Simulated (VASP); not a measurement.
# TiSi (Pmm2) in VASP: single point with r2SCAN

Aim: the single point of TiSi with r2SCAN.

Everything below comes from runs of VASP 6.6.1. Logs are shortened: lines on timing, memory, paths and dates and some standing lists are left out, and cuts for length are marked.

## (1) The cell of the first run

It takes space group Pmm2 (No. 25, orthorhombic). Conventional cell: a = 3.618 Å, b = 6.492 Å, c = 4.973 Å, α = 90.00°, β = 90.00°, γ = 90.00°. Ti (site symmetry mm2) has 6 Si at 2.31 to 2.54 Å and 4 Ti at 3.07 Å within 3.1 Å. Ti (site symmetry mm2) has 8 Si at 2.51 to 3.19 Å and 6 Ti at 3.07 to 3.25 Å within 3.3 Å. Within 3.7 Å of Ti (site symmetry mm2) lie 8 Si at 2.44 to 3.43 Å and 8 Ti at 3.07 to 3.62 Å. Ti (site symmetry mm2) has 6 Si at 2.41 to 2.63 Å and 6 Ti at 3.07 to 3.25 Å within 3.3 Å. Within 3.3 Å of Si (site symmetry m) lie 6 Ti at 2.41 to 2.58 Å and 5 Si at 2.91 to 3.29 Å. Si (site symmetry m) has 6 Ti at 2.31 to 2.81 Å and 3 Si at 2.75 to 2.91 Å within 3.0 Å.

## (2) Single point, r2SCAN

POSCAR reads:

```
TiSi
1.0
    3.6180000000      0.0000000000      0.0000000000
    0.0000000000      6.4920000000      0.0000000000
    0.0000000000      0.0000000000      4.9730000000
Ti Si
4 4
Direct
    0.0000000000      0.5000000000      0.0000000000
    0.5000000000      0.5000000000      0.5000000000
    0.5000000000      0.0000000000      0.5000000000
    0.0000000000      0.0000000000      0.0000000000
    0.0000000000      0.7660000000      0.6250000000
    0.0000000000      0.2340000000      0.6250000000
    0.5000000000      0.2880000000      0.0780000000
    0.5000000000      0.7120000000      0.0780000000
```

INCAR.step1 reads:

```
PREC = Accurate ; ENCUT = 520
ISMEAR = 0 ; SIGMA = 0.1
LREAL = False ; LASPH = True
NELM = 60 ; NBANDS = 42
GGA = PE ; ALGO = Normal
EDIFF = 1E-4 ; LWAVE = True
LCHARG = False
```

INCAR.step2 reads:

```
PREC = Accurate ; ENCUT = 520
EDIFF = 1E-6 ; ISMEAR = 0
SIGMA = 0.1 ; LREAL = False
LASPH = True ; NELM = 60
ALGO = Normal ; ISIF = 2
LWAVE = False ; LCHARG = True
METAGGA = R2SCAN ; LMIXTAU = True
LELF = True ; LVHAR = True
NBANDS = 42 ; ISTART = 1
```

KPOINTS reads:

```
regular mesh
0
Gamma
  10 6 8
```

Potentials or basis: VASP PAW PBE potentials, release 64 (Ti_sv, Si).

On the command line:

```sh
$ cat potpaw_PBE.64/Ti_sv/POTCAR potpaw_PBE.64/Si/POTCAR > POTCAR
$ cp INCAR.step1 INCAR
$ mpirun -np 1 vasp_std > vasp.out
$ cp INCAR.step2 INCAR
$ mpirun -np 1 vasp_std > vasp.out
```

OUTCAR:

```text
PREC = Accurate
   ENCUT = 520
   EDIFF = 1E-6
   ISMEAR = 0
   LREAL = False
   LASPH = True
   NELM = 60
   ISIF = 2
   METAGGA = R2SCAN
   ISTART = 1

 ion  position               nearest neighbor table
   1  0.000  0.500  0.000-   7 2.31   8 2.31   7 2.31   8 2.31   5 2.54   6 2.54
   2  0.500  0.500  0.500-   7 2.51   8 2.51   5 2.58   6 2.58   5 2.58   6 2.58
   3  0.500  0.000  0.500-   5 2.44   6 2.44   5 2.44   6 2.44   7 2.81   8 2.81
   4  0.000  0.000  0.000-   5 2.41   6 2.41   7 2.63   8 2.63   7 2.63   8 2.63
   5  0.000  0.766  0.625-   4 2.41   3 2.44   3 2.44   1 2.54   2 2.58   2 2.58   8 2.91   8 2.91
                             6 3.04
   6  0.000  0.234  0.625-   4 2.41   3 2.44   3 2.44   1 2.54   2 2.58   2 2.58   7 2.91   7 2.91
                             5 3.04
   7  0.500  0.288  0.078-   1 2.31   1 2.31   2 2.51   4 2.63   4 2.63   8 2.75   3 2.81   6 2.91
                             6 2.91
   8  0.500  0.712  0.078-   1 2.31   1 2.31   2 2.51   4 2.63   4 2.63   7 2.75   3 2.81   5 2.91
                             5 2.91

  LATTYP: Found a simple orthorhombic cell.
 ALAT       =     3.6180000000
 B/A-ratio  =     1.3745163074
 C/A-ratio  =     1.7943615257

  Lattice vectors:

 A1 = (  -3.6180000000,   0.0000000000,   0.0000000000)
 A2 = (   0.0000000000,   0.0000000000,   4.9730000000)
 A3 = (   0.0000000000,   6.4920000000,   0.0000000000)

Analysis of symmetry for initial positions (statically):
=====================================================================
 Subroutine PRICEL returns:
 Original cell was already a primitive cell.

 Routine SETGRP: Setting up the symmetry group for a
 simple orthorhombic supercell.

 Subroutine GETGRP returns: Found  4 space group operations
 (whereof  4 operations were pure point group operations)
 out of a pool of  8 trial point group operations.

The static configuration has the point symmetry C_2v.

Analysis of symmetry for dynamics (positions and initial velocities):
=====================================================================
 Subroutine PRICEL returns:
 Original cell was already a primitive cell.

 Routine SETGRP: Setting up the symmetry group for a
 simple orthorhombic supercell.

 Subroutine GETGRP returns: Found  4 space group operations
 (whereof  4 operations were pure point group operations)
 out of a pool of  8 trial point group operations.

The dynamic configuration has the point symmetry C_2v.

 Subroutine INISYM returns: Found  4 space group operations
 (whereof  4 operations are pure point group operations),
 and found     1 'primitive' translations

[... 108 lines left out ...]
   EDIFFG = 0.1E-04   stopping-criterion for IOM
   NSW    =      0    number of steps for IOM
   IBRION =     -1    ionic relax: 0-MD 1-quasi-New 2-CG
   NFREE  =      0    steps in history (QN), initial steepest desc. (CG)
   ISIF   =      2    stress and relaxation
   ISYM   =      2    0-nonsym 1-usesym 2-fastsym
   POTIM  = 0.5000    time-step for ionic-motion
   TEBEG  =    0.0;   TEEND  =   0.0 temperature during run
   PSTRESS=    0.0 pullay stress
   NELECT =      64.0000    total number of electrons
   NUPDOWN=      -1.0000    fix difference up-down
   EMIN   =  10.00;   EMAX   =-10.00  energy-range for DOS
   EFERMI =   0.00;   METHOD = LEGACY
   ISMEAR =     0;   SIGMA  =   0.10  broadening in eV -4-tet -1-fermi 0-gaus
   EFERMI_NEDOS =   21; number of points for ismear=-14 and -15
   IALGO  =     38    algorithm
   IMIX   =      4    mixing-type and parameters
     AMIX     =   0.40;   BMIX     =  1.00
     AMIX_MAG =   1.60;   BMIX_MAG =  1.00
  volume/ion in A,a.u.               =      14.60        98.53
  Fermi-wavevector in a.u.,A,eV,Ry     =   1.339614  2.531503 24.416545  1.794565
  Thomas-Fermi vector in A             =   2.467992
   LORBIT       =      0    0 simple, 1 ext, 2 COOP (PROOUT), +10 PAW based schemes
   METAGGA = R2SCAN    functional components
   LHFCALC =     F    Hartree Fock is set to
   AEXX    =    0.0000 exact exchange contribution
   IVDW    =     0    specifies the selected vdW correction
   LEPSILON=     F    determine dielectric tensor
   LRPA    =     F    only Hartree local field effects (RPA)
 non-spin polarized calculation
 Gauss-broadening in eV      SIGMA  =   0.10
  energy-cutoff  :      520.00
  volume of cell :      116.81
 maximum number of plane-waves:      3172
 NGX is ok and might be reduce to    28
   NGX = 13   NGY = 25   NGZ = 19

 number of electron      64.0000008 magnetization

 Free energy of the ion-electron system (eV)
  ---------------------------------------------------
  ext. energy  EPLUGINS =         0.00000000
  ---------------------------------------------------
  free energy    TOTEN  =       -87.60294150 eV

  energy without entropy =      -87.57323183  energy(sigma->0) =      -87.58808666

 E-fermi :   9.6722     XC(G=0): -12.4921

 val. band max:        9.6717363696   @ k =   0.0000   0.3333   0.3750
 cond. band min:       9.6722405853   @ k =   0.5000   0.3333   0.2500
 fundamental gap:      0.0005042157
 Fermi energy:         9.6721580645

 k-point     1 :       0.0000    0.0000    0.0000
  band No.  band energies     occupation
      1     -49.2083      2.00000
      2     -49.1175      2.00000
      3     -49.0235      2.00000
      4     -48.6541      2.00000
      5     -24.5722      2.00000
      6     -24.5410      2.00000
[... 1069 lines left out ...]
     41      12.7576      0.00000
     42      12.9341      0.00000

 [... further k-points ...]
[... 5 lines left out ...]
  --------------------------------------------------------------------------------------
  -------------------------------------------------------------------------------------
  Total       13.2229303     20.8037684      3.2174019      0.0000000      0.0000000      0.0000000
  in kB      181.3730514    285.3560335     44.1316705      0.0000000      0.0000000      0.0000000
  external PRESSURE =     170.2869185 kB  Pullay stress =       0.0000000 kB

 VOLUME and BASIS-vectors are now :
 -----------------------------------------------------------------------------
  energy-cutoff  :      520.00
  volume of cell :      116.81
      direct lattice vectors                 reciprocal lattice vectors
     3.618000000  0.000000000  0.000000000     0.276395799  0.000000000  0.000000000
     0.000000000  6.492000000  0.000000000     0.000000000  0.154035736  0.000000000
     0.000000000  0.000000000  4.973000000     0.000000000  0.000000000  0.201085864

 POSITION                                       TOTAL-FORCE (eV/Angst)
 -----------------------------------------------------------------------------------
      0.00000      3.24600      0.00000         0.000000      0.000000     -0.350212
      1.80900      3.24600      2.48650         0.000000      0.000000      2.002156
      1.80900      0.00000      2.48650         0.000000      0.000000     -0.617480
      0.00000      0.00000      0.00000         0.000000      0.000000      2.671701
      0.00000      4.97287      3.10812         0.000000     -1.394374     -1.327470
      0.00000      1.51913      3.10812         0.000000      1.394374     -1.327470
      1.80900      1.86970      0.38789        -0.000000     -3.472587     -0.525613
      1.80900      4.62230      0.38789         0.000000      3.472587     -0.525613
 -----------------------------------------------------------------------------------
    total drift:                                0.000000      0.000000     -0.002696

  FREE ENERGIE OF THE ION-ELECTRON SYSTEM (eV)
  ---------------------------------------------------
  free  energy   TOTEN  =       -87.6029414971 eV

  energy  without entropy=      -87.5732318261  energy(sigma->0) =      -87.58808666
```

Wall time 44 min (1 thread of Oxide Virtual Turin-like, shared host); peak memory 0.51 GiB.

Results:

| Quantity | Value |
| --- | --- |
| Free energy | -87.6029 eV |
| Pressure | 17.0 GPa |
| Largest force | 3.512 eV/Å |
| Band gap on the k mesh | zero (bands 32 and 33 overlap by 0.72 eV) |

Forces in eV/Å, atoms in the order of the input:
```
Ti   0.000  0.000 -0.350
Ti   0.000  0.000  2.002
Ti   0.000  0.000 -0.617
Ti   0.000  0.000  2.672
Si   0.000 -1.394 -1.327
Si   0.000  1.394 -1.327
Si   0.000 -3.473 -0.526
Si   0.000  3.473 -0.526
```

Caveat: the stress differs along the axes, from 4 to 29 GPa; the PAW data sets were made with another functional, which shifts forces and pressure a little.
